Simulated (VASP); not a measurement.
Here is a VASP 6.6.1 calculation.

INCAR

```
SYSTEM = TiSi16
PREC = Accurate
ENCUT = 400
EDIFF = 1E-6
ISMEAR = -1
SIGMA = 0.02
LREAL = .False.
LASPH = .True.
NELM = 120
ALGO = Normal
ISIF = 2
LWAVE = .False.
LCHARG = .False.
GGA = PE
IVDW = 12
NBANDS = 52
NELECT = 64.0
GGA_COMPAT = .False.
```

KPOINTS

```
Automatic mesh
0
Gamma
  2 2 2
  0 0 0
```

POSCAR

```
TiSi16
1.0
    0.0000000000      5.4300000000      5.4300000000
    5.4300000000      0.0000000000      5.4300000000
    5.4300000000      5.4300000000      0.0000000000
Si Ti
16 1
Direct
    0.0065081952      0.0034348987      0.0026369245
    0.1362755064      0.1253543278      0.1243860037
    0.0060026703      0.0029365562      0.4979266114
    0.1321236648      0.1252592081      0.6260641805
    0.0062232044      0.4988418048      0.0022915285
    0.1319855433      0.6269030387      0.1250479742
    0.0055852670      0.5014171271      0.5011388582
    0.1321445672      0.6263998158      0.6257230203
    0.4976285451      0.0049753223      0.0047729282
    0.6283403315      0.1160239411      0.1157018416
    0.5067304788     -0.0129906998      0.5084052486
    0.6278656538      0.1151374770      0.6517264273
    0.5065084715      0.5087845304     -0.0126782689
    0.6281680479      0.6519746777      0.1149741252
    0.5064612339      0.5083831492      0.5080490792
    0.6305148250      0.6261923573      0.6266616022
    0.6631460405      0.2827287293      0.2826679558
```

Potentials or basis: VASP PAW PBE potentials, release 64 (Si, Ti_sv).

Command:

```bash
$ cat potpaw_PBE.64/Si/POTCAR potpaw_PBE.64/Ti_sv/POTCAR > POTCAR
$ mpirun -np 1 vasp_std > vasp.out
```

(1) What does it give for the dispersion energy per atom?

(2) Predict the largest force.

Results:

(1) -0.344 eV.

(2) 1.736 eV/Å.

Caveat: the k points lie up to 0.50 Å⁻¹ apart, too coarse for converged energies and pressures of a metal; the cell carries a net charge on a neutralising background, which shifts energy and pressure.

Run time: the PBE+D3(BJ) single point behind this (17 atoms in its input) took 3 min (wall time) on one MPI rank of Intel Xeon (Emerald Rapids). The host was shared with other jobs, which can slow a run.
